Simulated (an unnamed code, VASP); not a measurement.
BN in VASP and in the unnamed code

```
CELL_PARAMETERS angstrom
2.52751 0.00000 0.00000
-1.26375 2.18888 0.00000
0.00000 0.00000 6.59748
ATOMIC_POSITIONS crystal
B 0.33333 0.66667 0.25000
B 0.66667 0.33333 0.75000
N 0.33333 0.66667 0.75000
N 0.66667 0.33333 0.25000
```

Alike in both runs: task single point; functional LDA; k mesh 12 × 12 × 4; occupations gaussian, width 0.05 eV; no spin polarisation.

|  | VASP | unnamed code |
| --- | --- | --- |
| version | VASP 6.6.1 | unnamed code |
| potentials or method | VASP PAW LDA potentials, release 64 (B, N), cutoff 520 eV | scalar-relativistic, plane waves, PAW |
| valence electrons in the cell | 16 | 16 |

The unnamed code gave:

- gap on the k mesh at the Fermi level (eV): 4.02
- least direct gap on the mesh (eV): 4.42
- pressure (GPa): -11.1
- traceless stress, the component that is largest in VASP (GPa): 10.60

What did VASP give for the same quantities?

gap on the k mesh at the Fermi level (eV): 4.01; least direct gap on the mesh (eV): 4.41; pressure (GPa): -10.5; traceless stress, the component that is largest in VASP (GPa): 9.86.

LDA's correlation is that of Perdew and Zunger in VASP and of Perdew and Wang (1992) in the unnamed code.

Run times:

|  | VASP | unnamed code |
| --- | --- | --- |
| wall time | not given | 1.1 s |
| run on | 1 core | 1 thread |
| processor | Intel Xeon 8259CL | Intel Xeon 6975P-C (Granite Rapids) |
| launch command | `mpirun -np 1 vasp_std > vasp.out` | `dft run input.yaml --threads 1 --pin off --max-ram 2048MiB --backend cpu --events-out ev --progress --plain --runs-dir out` |

Each time is that of a single run on a host shared with other jobs, which can slow it. A run may also have computed things that aren't shown. The unnamed code was a development build.
